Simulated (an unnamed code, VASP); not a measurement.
# Two plane-wave programs on Pt

```
CELL_PARAMETERS angstrom
0.00000 2.27171 1.54408
2.27171 0.00000 1.54408
2.27171 2.27171 0.00000
ATOMIC_POSITIONS crystal
Pt 0.00000 0.00000 0.00000
```

Alike in both runs: task single point; functional LDA; k mesh 22 × 22 × 22; occupations gaussian, width 0.15 eV; no spin polarisation.

|  | VASP | unnamed code |
| --- | --- | --- |
| version | VASP 6.6.1 | unnamed code |
| potentials or method | VASP PAW LDA potentials, release 64 (Pt), cutoff 520 eV | scalar-relativistic, plane waves, PAW |
| valence electrons in the cell | 10 | 18 |

|  | VASP | unnamed code | unnamed code less VASP |
| --- | --- | --- | --- |
| gap on the k mesh at the Fermi level (eV) | none | none | - |
| pressure (GPa) | -15.8 | -16.4 | -0.58 |
| traceless stress, the component that is largest in VASP (GPa) | -2.67 | -2.72 | -0.051 |

LDA's correlation is that of Perdew and Zunger in VASP and of Perdew and Wang (1992) in the unnamed code. A gap of «none» marks a metal or a gap that the smearing closes. VASP's potentials hold 10 valence electrons a cell and the unnamed code's 18, so a difference there can come from the potentials and not from the codes.

Spin-orbit coupling is off throughout.

Run times:

- unnamed code: 5.3 s of wall time on 1 thread of an Intel Xeon 6975P-C (Granite Rapids), started by `dft run input.yaml --threads 1 --pin off --max-ram 2048MiB --backend cpu --events-out ev --progress --plain --runs-dir out`.

Each time is that of a single run on a shared host, so it is rough. A time includes anything else that the run computed. The unnamed code was a development build.
